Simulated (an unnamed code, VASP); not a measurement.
**AlGa3N4 in VASP and in the unnamed code**

```
CELL_PARAMETERS angstrom
3.19293 0.00000 0.00000
0.00000 3.19293 0.00000
0.00000 0.00000 9.00669
ATOMIC_POSITIONS crystal
Al 0.50000 0.50000 0.00000
Ga 0.00000 0.00000 0.75455
Ga 0.00000 0.00000 0.24545
Ga 0.50000 0.50000 0.50000
N 0.50000 0.00000 0.88302
N 0.00000 0.50000 0.11698
N 0.50000 0.00000 0.37287
N 0.00000 0.50000 0.62713
```

Alike in both runs: task single point; functional r2SCAN; k mesh 8 × 8 × 4; occupations gaussian, width 0.02 eV; no spin polarisation.

|  | VASP | unnamed code |
| --- | --- | --- |
| version | VASP 6.6.1 | unnamed code |
| potentials or method | VASP PAW PBE potentials, release 64 (Al, Ga_d, N), cutoff 520 eV | scalar-relativistic, plane waves, PAW |
| valence electrons in the cell | 62 | 62 |

|  | VASP | unnamed code | unnamed code less VASP |
| --- | --- | --- | --- |
| gap on the k mesh at the Fermi level (eV) | 2.49 | 2.49 | +0.001 |
| least direct gap on the mesh (eV) | 2.49 | 2.49 | +0.001 |

VASP's potentials were made for PBE, not for r2SCAN. With one functional, cell and mesh, what is left measures potentials, basis and numerics.

Time and hardware:

- unnamed code: 21 s of wall time on 1 thread of an AMD EPYC 9B45 (Zen 5), started by `dft run input.yaml --threads 1 --pin off --max-ram 2560MiB --backend cpu --events-out ev --progress --plain --runs-dir out`.

Each time is that of a single run on a host shared with other jobs, which can slow it. A time includes anything else that the run computed. The unnamed code was a development build.
